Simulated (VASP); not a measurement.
## Co: single point with revPBE

Crystal: Co.

```
Co
1.0
     0.00000    2.44622    2.44622
     2.44622    0.00000    2.44622
     2.44622    2.44622    0.00000
Co
2
Cartesian
  0.6116 0.6116 0.6116
  4.2809 4.2809 4.2809
```

This isn't the form of Co at room conditions, which is hcp.

```json
{
  "Program": "VASP 6.6.1",
  "Task": "single point",
  "Functional": "revPBE",
  "Potentials or basis": "VASP PAW PBE potentials, release 64 (Co_sv)",
  "Cutoff": "690 eV",
  "k mesh": "12 × 12 × 12",
  "Occupations": "fermi-dirac, width 0.1 eV",
  "Spin": "no spin polarisation"
}
```

```yaml
Pressure: 4.5 GPa
Band_gap_on_the_k_mesh: zero (bands 17 and 18 overlap by 0.76 eV)
```

Levels at points of the mesh, in eV from the Fermi level:
```
           k point  band 15  band 16  band 17  band 18  band 19  band 20
(0.00, 0.00, 0.00)    -1.06    -1.06    -1.06     0.30     0.30    13.40
(0.50, 0.00, 0.00)    -1.58    -0.60    -0.60     0.10     0.10     1.51
(0.50, 0.50, 0.00)    -1.36    -1.36     0.28     0.28     1.88     1.88
```

Wall time 110 s on 1 thread of Intel(R) Xeon(R) Platinum 8259CL CPU @ 2.50GHz (Skylake/Cascade Lake), on a shared host, peak memory 0.2 GiB.

Caveat: the cell stands under pressure; the PAW data sets were made with another functional, which shifts forces and pressure a little; the run has no spin polarisation. Spin polarisation is off, so any magnetic state and its effect on volume and gap are missing.
